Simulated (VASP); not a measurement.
Wanted: the native input for a VASP 6.6.1 run.

| Item | Value |
| --- | --- |
| Task | single point |
| Functional | HSE06 |
| Potentials or basis | VASP PAW PBE potentials, release 64 (Hf_pv, S) |
| Cutoff | 400 eV |
| k mesh | 6 × 6 × 4 |
| Occupations | gaussian, width 0.01 eV |
| Spin | no spin polarisation |
| Dipole correction | no |
| Grid for exact exchange (PRECFOCK) | Normal |
| Further INCAR settings | ALGO = Normal; EDIFF = 1e-06; NBANDS = 18 |
| Share of exact exchange | 0.25 |
| Screening parameter | 0.2079 1/Å |

Crystal: HfS2.

```xyz
3
Lattice="3.4851 0.0000 0.0000 -1.7425 3.0182 0.0000 0.0000 0.0000 5.9726" Properties=species:S:1:pos:R:3 pbc="T T T"
Hf    0.0000    0.0000    0.0000
S     0.0000    2.0121    1.5009
S     1.7425    1.0061    4.4718
```

This cell differs from its parent crystal: epitaxial xy strain -4.0%.

These files were run (other wordings do the same):

POSCAR

```
HfS2
1.0
    3.4850841201      0.0000000000      0.0000000000
   -1.7425420600      3.0181713824      0.0000000000
    0.0000000000      0.0000000000      5.9726340818
Hf S
1 2
Direct
    0.0000000000      0.0000000000      0.0000000000
    0.3333333333      0.6666666667      0.2512889463
    0.6666666667      0.3333333333      0.7487110537
```

INCAR.step1

```
SYSTEM = HfS2
PREC     = Accurate       ! precision mode
ENCUT    = 400            ! plane-wave cutoff, eV
EDIFF    = 1E-5           ! SCF threshold, eV
ISMEAR   = 0              ! smearing method
SIGMA    = 0.01           ! smearing width, eV
LREAL    = .False.        ! projectors in reciprocal space
LASPH    = .True.         ! aspherical terms in the spheres
NELM     = 120            ! most SCF steps
ALGO     = Normal         ! electronic algorithm
ISIF     = 2              ! what is computed and relaxed
LWAVE    = .True.         ! write WAVECAR
LCHARG   = .False.        ! write CHGCAR
NBANDS   = 18             ! bands
GGA      = PE             ! functional
GGA_COMPAT= .False.
```

INCAR.step2

```
SYSTEM = HfS2
PREC     = Accurate       ! precision mode
ENCUT    = 400            ! plane-wave cutoff, eV
EDIFF    = 1E-6           ! SCF threshold, eV
ISMEAR   = 0              ! smearing method
SIGMA    = 0.01           ! smearing width, eV
LREAL    = .False.        ! projectors in reciprocal space
LASPH    = .True.         ! aspherical terms in the spheres
NELM     = 120            ! most SCF steps
ALGO     = Normal         ! electronic algorithm
ISIF     = 2              ! what is computed and relaxed
LWAVE    = .False.        ! write WAVECAR
LCHARG   = .False.        ! write CHGCAR
GGA      = PE             ! functional
LHFCALC  = .True.         ! exact exchange
HFSCREEN = 0.2079         ! screening, 1/A
PRECFOCK = Normal       
NBANDS   = 18             ! bands
ISTART   = 1            
GGA_COMPAT= .False.
```

KPOINTS

```
regular mesh
0
Gamma
  6 6 4
  0 0 0
```

Potentials or basis: VASP PAW PBE potentials, release 64 (Hf_pv, S).

The run is started by

```console
$ cat potpaw_PBE.64/Hf_pv/POTCAR potpaw_PBE.64/S/POTCAR > POTCAR
$ cp INCAR.step1 INCAR
$ mpirun -np 1 vasp_std > vasp.out
$ cp INCAR.step2 INCAR
$ mpirun -np 1 vasp_std > vasp.out
```

Results of the run:

| Item | Value |
| --- | --- |
| Pressure | 5.4 GPa |
| Largest force | 0.212 eV/Å |
| Band gap on the k mesh | 1.28 eV (least direct gap 2.43 eV) |

Caveat: the cell differs from its parent crystal (epitaxial xy strain -4.0%); the stress differs along the axes, from 0 to 8 GPa; the PAW data sets were made with another functional, which shifts forces and pressure a little; spin-orbit coupling is left out, which moves the levels of the heavy elements; this functional lacks dispersion, which binds layers or chains, so the pressure and a relaxed spacing across them are unreliable.

Run time: 32 min on 1 thread of Intel(R) Xeon(R) Platinum 8488C (Sapphire Rapids), with other jobs on the host, peak memory 0.28 GiB.
